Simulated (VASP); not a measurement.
# Sc (C2/m) in VASP: relaxation of cell and atoms with PBE

Aim: the relaxation of cell and atoms of Sc with PBE.

All numbers are computed with VASP 6.6.1; they aren't measurements. Logs are shortened: lines on timing, memory, paths and dates and some standing lists are left out, and cuts for length are marked.

### 1 The cell of the first run

It takes space group C2/m (No. 12, monoclinic). Conventional cell: a = 8.808 Å, b = 5.001 Å, c = 3.201 Å, α = 90.00°, β = 90.06°, γ = 90.00°. Within 3.8 Å of Sc (site symmetry m) lie 11 Sc at 2.90 to 3.35 Å. Within 4.2 Å of Sc (site symmetry 2/m) lie 14 Sc at 3.20 to 3.35 Å.

### 2 Relaxation of cell and atoms, PBE

Input file INCAR:

```
PREC = Accurate
ENCUT = 500
EDIFF = 1E-7
ISMEAR = 0
SIGMA = 0.1
LREAL = False
LASPH = True
NELM = 120
ALGO = Normal
ISIF = 3
LWAVE = False
LCHARG = False
GGA = PE
IBRION = 2
NSW = 90
EDIFFG = -0.02
GGA_COMPAT = False
NELMIN = 4
```

Input file KPOINTS:

```
Automatic mesh
0
Gamma
  8 8 12
```

Input file POSCAR:

```
Sc
1.0
    4.4040490344     -2.5002670000      0.0000000000
    4.4040490344      2.5002670000      0.0000000000
   -0.0034756338      0.0000000000      3.2007192820
Sc
3
Direct
    0.3332340000      0.3332340000      0.9951080000
    0.0000000000      0.0000000000      0.5000000000
    0.6667660000      0.6667660000      0.0048920000
```

Potentials or basis: VASP PAW PBE potentials, release 64 (Sc_sv).

Started as:

```console
$ cat potpaw_PBE.64/Sc_sv/POTCAR > POTCAR
$ mpirun -np 1 vasp_std > vasp.out
```

OUTCAR:

```text
PREC = Accurate
   ENCUT = 500
   EDIFF = 1E-7
   ISMEAR = 0
   LREAL = False
   LASPH = True
   NELM = 120
   ISIF = 3
   GGA = PE
   IBRION = 2
   NSW = 90
   EDIFFG = -0.02
   NELMIN = 4

 ion  position               nearest neighbor table
   1  0.333  0.333  0.995-   3 2.90   3 2.90   3 2.94   2 3.31   2 3.31   2 3.32   2 3.32   2 3.33
                             2 3.35
   2  0.000  0.000  0.500-   3 3.31   3 3.31   1 3.31   1 3.31   3 3.32   1 3.32   3 3.32   1 3.32
                             1 3.33   3 3.33   3 3.35   1 3.35
   3  0.667  0.667  0.005-   1 2.90   1 2.90   1 2.94   2 3.31   2 3.31   2 3.32   2 3.32   2 3.33
                             2 3.35

  LATTYP: Found a base centered monoclinic cell.
 ALAT       =     8.8080980688
 B/A-ratio  =     0.5677200641
 C/A-ratio  =     0.3633839160
 COS(beta)  =    -0.0010858908

  Lattice vectors:

 A1 = (   4.4040490344,  -2.5002670000,   0.0000000000)
 A2 = (   4.4040490344,   2.5002670000,   0.0000000000)
 A3 = (  -0.0034756338,   0.0000000000,   3.2007192820)

Analysis of symmetry for initial positions (statically):
=====================================================================
 Subroutine PRICEL returns:
 Original cell was already a primitive cell.

 Routine SETGRP: Setting up the symmetry group for a
 base centered monoclinic supercell.

 Subroutine GETGRP returns: Found  4 space group operations
 (whereof  4 operations were pure point group operations)
 out of a pool of  4 trial point group operations.

The static configuration has the point symmetry C_2h.

Analysis of symmetry for dynamics (positions and initial velocities):
=====================================================================
 Subroutine PRICEL returns:
 Original cell was already a primitive cell.

 Routine SETGRP: Setting up the symmetry group for a
 base centered monoclinic supercell.

 Subroutine GETGRP returns: Found  4 space group operations
 (whereof  4 operations were pure point group operations)
 out of a pool of  4 trial point group operations.

The dynamic configuration has the point symmetry C_2h.

 Subroutine INISYM returns: Found  4 space group operations
 (whereof  4 operations are pure point group operations),
 and found     1 'primitive' translations

----------------------------------------------------------------------------------------

                                     Primitive cell

  volume of cell :      70.4882

  direct lattice vectors                    reciprocal lattice vectors
     4.404049034 -2.500267000  0.000000000     0.113531888 -0.199978642  0.000123283
     4.404049034  2.500267000  0.000000000     0.113531888  0.199978642  0.000123283
    -0.003475634  0.000000000  3.200719282     0.000000000  0.000000000  0.312429773

  length of vectors
     5.064285040  5.064285040  3.200721169     0.229958609  0.229958609  0.312429773

  position of ions in fractional coordinates (direct lattice)
     0.333234000  0.333234000  0.995108000
     0.000000000  0.000000000  0.500000000
     0.666766000  0.666766000  0.004892000

  ion indices of the primitive-cell ions
   primitive index   ion index
                 1           1
                 2           2
                 3           3

----------------------------------------------------------------------------------------

 KPOINTS: Automatic mesh

Automatic generation of k-mesh.
 Grid dimensions read from file:
 generate k-points for:    8    8   12

 Generating k-lattice:

  Cartesian coordinates                     Fractional coordinates (reciprocal lattice)
     0.014191486 -0.024997330  0.000015410     0.125000000 -0.000000000  0.000000000
     0.014191486  0.024997330  0.000015410    -0.000000000  0.125000000  0.000000000
     0.000000000  0.000000000  0.026035814     0.000000000  0.000000000  0.083333333

  Length of vectors
     0.028744826  0.028744826  0.026035814

  Shift w.r.t. Gamma in fractional coordinates (k-lattice)
     0.000000000  0.000000000  0.000000000

 Subroutine IBZKPT returns following result:
 ===========================================

 Found    222 irreducible k-points:

 Following reciprocal coordinates:
            Coordinates               Weight
  0.000000  0.000000  0.000000      1.000000
  0.125000  0.000000  0.000000      4.000000
  0.250000  0.000000  0.000000      4.000000
  0.375000  0.000000  0.000000      4.000000
  0.500000  0.000000  0.000000      2.000000
  0.125000  0.125000  0.000000      2.000000
[... 16 lines left out ...]
  0.125000  0.000000  0.083333      4.000000
  0.250000  0.000000  0.083333      4.000000
 [... further k-points ...]
   k-points           NKPTS =    222   k-points in BZ     NKDIM =    222   number of bands    NBANDS=     20
   number of dos      NEDOS =    301   number of ions     NIONS =      3
   total plane-waves  NPLWV =  38400
   dimension x,y,z NGX =    40 NGY =   40 NGZ =   24
   dimension x,y,z NGXF=    80 NGYF=   80 NGZF=   48
   ions per type =               3
   NGX,Y,Z   is equivalent  to a cutoff of  13.13, 13.13, 12.47 a.u.
   NGXF,Y,Z  is equivalent  to a cutoff of  26.26, 26.26, 24.93 a.u.
 SYSTEM =  unknown system
   PREC   = accura    normal or accurate (medium, high low for compatibility)
   ISTART =      0    job   : 0-new  1-cont  2-samecut
   ICHARG =      2    charge: 1-file 2-atom 10-const
   ISPIN  =      1    spin polarized calculation?
   LNONCOLLINEAR =      F non collinear calculations
   LSORBIT =      F    spin-orbit coupling
   LASPH  =      T    aspherical Exc in radial PAW
   ENCUT  =  500.0 eV  36.75 Ry    6.06 a.u.   9.23  9.23  5.84*2*pi/ulx,y,z
   NELM   =    120;   NELMIN=  4; NELMDL= -5     # of ELM steps
   EDIFF  = 0.1E-06   stopping-criterion for ELM
   LREAL  =      F    real-space projection
   EDIFFG = -.2E-01   stopping-criterion for IOM
   NSW    =     90    number of steps for IOM
   IBRION =      2    ionic relax: 0-MD 1-quasi-New 2-CG
   NFREE  =      1    steps in history (QN), initial steepest desc. (CG)
   ISIF   =      3    stress and relaxation
   ISYM   =      2    0-nonsym 1-usesym 2-fastsym
   POTIM  = 0.5000    time-step for ionic-motion
   TEBEG  =    0.0;   TEEND  =   0.0 temperature during run
   PSTRESS=    0.0 pullay stress
   NELECT =      33.0000    total number of electrons
   NUPDOWN=      -1.0000    fix difference up-down
   EMIN   =  10.00;   EMAX   =-10.00  energy-range for DOS
   EFERMI =   0.00;   METHOD = LEGACY
   ISMEAR =     0;   SIGMA  =   0.10  broadening in eV -4-tet -1-fermi 0-gaus
   EFERMI_NEDOS =   21; number of points for ismear=-14 and -15
   IALGO  =     38    algorithm
   IMIX   =      4    mixing-type and parameters
     AMIX     =   0.40;   BMIX     =  1.00
     AMIX_MAG =   1.60;   BMIX_MAG =  1.00
  volume/ion in A,a.u.               =      23.50       158.56
  Fermi-wavevector in a.u.,A,eV,Ry     =   1.271181  2.402184 21.985674  1.615901
  Thomas-Fermi vector in A             =   2.404128
   LORBIT       =      0    0 simple, 1 ext, 2 COOP (PROOUT), +10 PAW based schemes
   GGA     = PE    functional components
   LHFCALC =     F    Hartree Fock is set to
   AEXX    =    0.0000 exact exchange contribution
   IVDW    =     0    specifies the selected vdW correction
   LEPSILON=     F    determine dielectric tensor
   LRPA    =     F    only Hartree local field effects (RPA)
 conjugate gradient relaxation of ions
 non-spin polarized calculation
 Gauss-broadening in eV      SIGMA  =   0.10
  energy-cutoff  :      500.00
  volume of cell :       70.49
 maximum number of plane-waves:      1810
 NGX is ok and might be reduce to    40

--------------------------------------- Ionic step        1  -------------------------------------------

 number of electron      33.0000002 magnetization

 Free energy of the ion-electron system (eV)
  ---------------------------------------------------
  ext. energy  EPLUGINS =         0.00000000
  ---------------------------------------------------
  free energy    TOTEN  =       -18.56113512 eV

  energy without entropy =      -18.53454451  energy(sigma->0) =      -18.54783981

 E-fermi :   3.8949     XC(G=0): -10.0662

 val. band max:        3.8937121688   @ k =  -0.2500  -0.2500   0.1667
 cond. band min:       3.8980316477   @ k =   0.3750   0.0000   0.3333
 fundamental gap:      0.0043194789
 Fermi energy:         3.8948901647

 k-point     1 :       0.0000    0.0000    0.0000
  band No.  band energies     occupation
      1     -45.3911      2.00000
      2     -45.3125      2.00000
      3     -45.2577      2.00000
      4     -24.1905      2.00000
      5     -24.1688      2.00000
      6     -24.0457      2.00000
[... 12 lines left out ...]
     19       4.6980      0.00000
[... 513 lines left out ...]
      4     -24.2352      2.00000
      5     -24.1842      2.00000
      6     -23.9642      2.00000
[... 12 lines left out ...]
     19       5.1116      0.00000
     20       5.6050      0.00000

 [... further k-points ...]

------------------------ aborting loop because EDIFF is reached ----------------------------------------

  FORCE on cell =-STRESS in cart. coord.  units (eV):
  Direction    XX          YY          ZZ          XY          YZ          ZX
  --------------------------------------------------------------------------------------
  -------------------------------------------------------------------------------------
  Total        0.9253405      1.2902271      0.8825791      0.0000000      0.0000000      0.0125082
  in kB       21.0327492     29.3265253     20.0607939      0.0000000      0.0000000      0.2843074
  external PRESSURE =      23.4733561 kB  Pullay stress =       0.0000000 kB
[... 244 lines left out ...]
  energy  without entropy=      -18.5560782660  energy(sigma->0) =      -18.57020006

--------------------------------------- Ionic step        8  -------------------------------------------

 number of electron      33.0000003 magnetization

 Free energy of the ion-electron system (eV)
  ---------------------------------------------------
  ext. energy  EPLUGINS =         0.00000000
  ---------------------------------------------------
  free energy    TOTEN  =       -18.58439088 eV

  energy without entropy =      -18.55627200  energy(sigma->0) =      -18.57033144

 E-fermi :   3.6595     XC(G=0):  -9.9007

 val. band max:        3.6577069420   @ k =  -0.1250  -0.3750   0.3333
 cond. band min:       3.6598663233   @ k =   0.0000   0.0000   0.0000
 fundamental gap:      0.0021593813
 Fermi energy:         3.6595272139

 k-point     1 :       0.0000    0.0000    0.0000
  band No.  band energies     occupation
      1     -45.7360      2.00000
      2     -45.6764      2.00000
      3     -45.6208      2.00000
      4     -24.4955      2.00000
      5     -24.4928      2.00000
      6     -24.3847      2.00000
[... 12 lines left out ...]
     19       4.3936      0.00000
[... 513 lines left out ...]
      4     -24.5471      2.00000
      5     -24.4929      2.00000
      6     -24.3189      2.00000
[... 12 lines left out ...]
     19       4.8049      0.00000
     20       5.2953      0.00000

 [... further k-points ...]

------------------------ aborting loop because EDIFF is reached ----------------------------------------

  FORCE on cell =-STRESS in cart. coord.  units (eV):
  Direction    XX          YY          ZZ          XY          YZ          ZX
  --------------------------------------------------------------------------------------
  -------------------------------------------------------------------------------------
  Total        0.0294000     -0.0009617     -0.0241989      0.0000000      0.0000000     -0.0018825
  in kB        0.6414323     -0.0209824     -0.5279574      0.0000000      0.0000000     -0.0410706
  external PRESSURE =       0.0308308 kB  Pullay stress =       0.0000000 kB
[... 18 lines left out ...]
  FREE ENERGIE OF THE ION-ELECTRON SYSTEM (eV)
  ---------------------------------------------------
  free  energy   TOTEN  =       -18.5843908762 eV

  energy  without entropy=      -18.5562720011  energy(sigma->0) =      -18.57033144

 reached required accuracy - stopping structural energy minimisation
```

Run time: 42 min. Hardware: 1 thread of AMD EPYC 9755, shared host; peak memory 0.33 GiB.

What came out:

```yaml
Free_energy: -18.5844 eV
Relaxed_volume: 24.48 Å³/atom
Relaxed_cell: a = 5.119 Å, b = 5.119 Å, c = 3.235 Å, α = 89.99°, β = 89.99°, γ = 60.05°
Space_group_after_relaxing_to_0.1_Å: P6/mmm (No. 191)
Energy_gained_by_relaxing: 7.8 meV/atom
Ionic_steps: 8
Pressure_after_relaxing: 0.0 GPa
Largest_force_after_relaxing: 0.017 eV/Å
Band_gap_on_the_k_mesh: zero (an odd number of electrons rules out a gap without spin polarisation)
```

Forces on the atoms (eV/Å):
```
Sc  -0.009  0.000  0.014
Sc   0.000  0.000  0.000
Sc   0.009  0.000 -0.014
```

Stress tensor (GPa, compression positive):
```
 0.06  0.00  0.00
 0.00  0.00  0.00
 0.00  0.00 -0.05
```

Step by step:
| step | energy change (eV) | largest force (eV/Å) | pressure (GPa) | volume (Å³) |
| --- | --- | --- | --- | --- |
| 1 | 0.0000 | 0.0512 | 2.35 | 70.49 |
| 2 | -0.0216 | 0.0258 | -0.44 | 74.06 |
| 3 | -0.0222 | 0.0290 | -0.05 | 73.50 |
| 4 | -0.0228 | 0.0212 | -0.02 | 73.47 |
| 5 | -0.0231 | 0.0247 | 0.00 | 73.44 |
| 6 | -0.0231 | 0.0262 | 0.00 | 73.44 |
| 7 | -0.0232 | 0.0220 | 0.00 | 73.44 |
| 8 | -0.0233 | 0.0165 | 0.00 | 73.44 |

Final structure:
```cif
data_structure
_symmetry_space_group_name_H-M 'P 1'
_symmetry_Int_Tables_number 1
_cell_length_a 5.1189
_cell_length_b 5.1189
_cell_length_c 3.2346
_cell_angle_alpha 89.993
_cell_angle_beta 89.993
_cell_angle_gamma 60.047
_cell_volume 73.44
loop_
_atom_site_label
_atom_site_type_symbol
_atom_site_fract_x
_atom_site_fract_y
_atom_site_fract_z
_atom_site_occupancy
Sc1 Sc 0.33342 0.33342 0.99719 1
Sc2 Sc 0.00000 0.00000 0.50000 1
Sc3 Sc 0.66658 0.66658 0.00281 1
```

Levels at points of the mesh, in eV from the Fermi level:
| k point | band 14 | band 15 | band 16 | band 17 | band 18 | band 19 |
| --- | --- | --- | --- | --- | --- | --- |
| (0.00, 0.00, 0.00) | -0.75 | -0.02 | -0.02 | -0.01 | 0.00 | 0.73 |
| (0.50, 0.00, 0.00) | -2.99 | -1.56 | 0.48 | 0.62 | 0.68 | 0.77 |
| (0.50, 0.50, 0.00) | -2.99 | -1.56 | 0.48 | 0.63 | 0.68 | 0.76 |
| (0.00, 0.00, 0.50) | -1.45 | -0.83 | -0.82 | -0.51 | -0.51 | 1.66 |
| (0.50, 0.00, 0.50) | -1.26 | -0.63 | -0.28 | -0.08 | -0.08 | 0.85 |
| (0.50, 0.50, 0.50) | -1.26 | -0.63 | -0.28 | -0.09 | -0.08 | 0.85 |
